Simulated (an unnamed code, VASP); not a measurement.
**Lu in VASP and in the unnamed code**

File INCAR:

```
  PREC = Accurate
  ENCUT = 520
  EDIFF = 1E-7
  ISMEAR = -1
  SIGMA = 0.1
  LREAL = F
  LASPH = T
  NELM = 60
  ALGO = Normal
  ISIF = 2
  LWAVE = F
  LCHARG = T
  GGA = PE
  LELF = T
  LVHAR = T
  NBANDS = 18
```

The input KPOINTS:

```
regular mesh
0
Gamma
  14 14 14
```

The input POSCAR:

```
Lu
1.0
   -1.9502836416      1.9502836416      1.9502836416
    1.9502836416     -1.9502836416      1.9502836416
    1.9502836416      1.9502836416     -1.9502836416
Lu
1
Direct
    0.0000000000      0.0000000000      0.0000000000
```

Input for the unnamed code:

```yaml
crystal:
  lattice:
    - [-1.9502836416, 1.9502836416, 1.9502836416]
    - [1.9502836416, -1.9502836416, 1.9502836416]
    - [1.9502836416, 1.9502836416, -1.9502836416]
  atoms:
    - { symbol: Lu, position: [0.0, 0.0, 0.0] }
kpoints:
  mp_grid: { grid: [14, 14, 14] }
  band_path:
    path:
      - [0.0, 0.0, 0.0]
      - [0.5, -0.5, 0.5]
      - [0.0, 0.0, 0.5]
      - [0.0, 0.0, 0.0]
      - [0.25, 0.25, 0.25]
      - [0.5, -0.5, 0.5]
      - [0.25, 0.25, 0.25]
      - [0.0, 0.0, 0.5]
    npoints: 14
scf:
  occupations: { method: fermi_dirac, width: 0.1 }
hamiltonian:
  xc: pbe
  pseudopotentials: { kind: all_electron, lapw: { basis_error: 0.001 } }
output:
  forces: true
  stress: true
  eigenvalues: true
  populations: true
  dos: { projected: true, de: 0.2, e_range: [-14, 8] }
```

Alike in both runs: task single point; functional PBE; k mesh 14 × 14 × 14; occupations fermi-dirac, width 0.1 eV; no spin polarisation.

|  | VASP | unnamed code |
| --- | --- | --- |
| version | VASP 6.6.1 | unnamed code |
| potentials or method | VASP PAW PBE potentials, release 64 (Lu), cutoff 520 eV | all-electron LAPW, scalar-relativistic |

```csv
,VASP,unnamed code,unnamed code less VASP
pressure (GPa),0.1,0.0,-0.12
```

The unnamed code ran all-electron here, and VASP with PAW potentials.

Spin-orbit coupling is off throughout.

Run times:

|  | VASP | unnamed code |
| --- | --- | --- |
| wall time | not given | 9.6 s |
| run on | 1 core | 1 thread |
| processor | Intel Xeon Platinum 8488C (Sapphire Rapids) | Intel Xeon Platinum 8488C (Sapphire Rapids) |
| launch command | `mpirun -np 1 vasp_std > vasp.out` | `dft run input.yaml --threads 1 --pin off --max-ram 2048MiB --backend cpu --events-out ev --progress --plain --runs-dir out` |

Each time is that of a single run on a shared host, so it is rough. A run may also have computed things that aren't shown. The unnamed code was a development build.
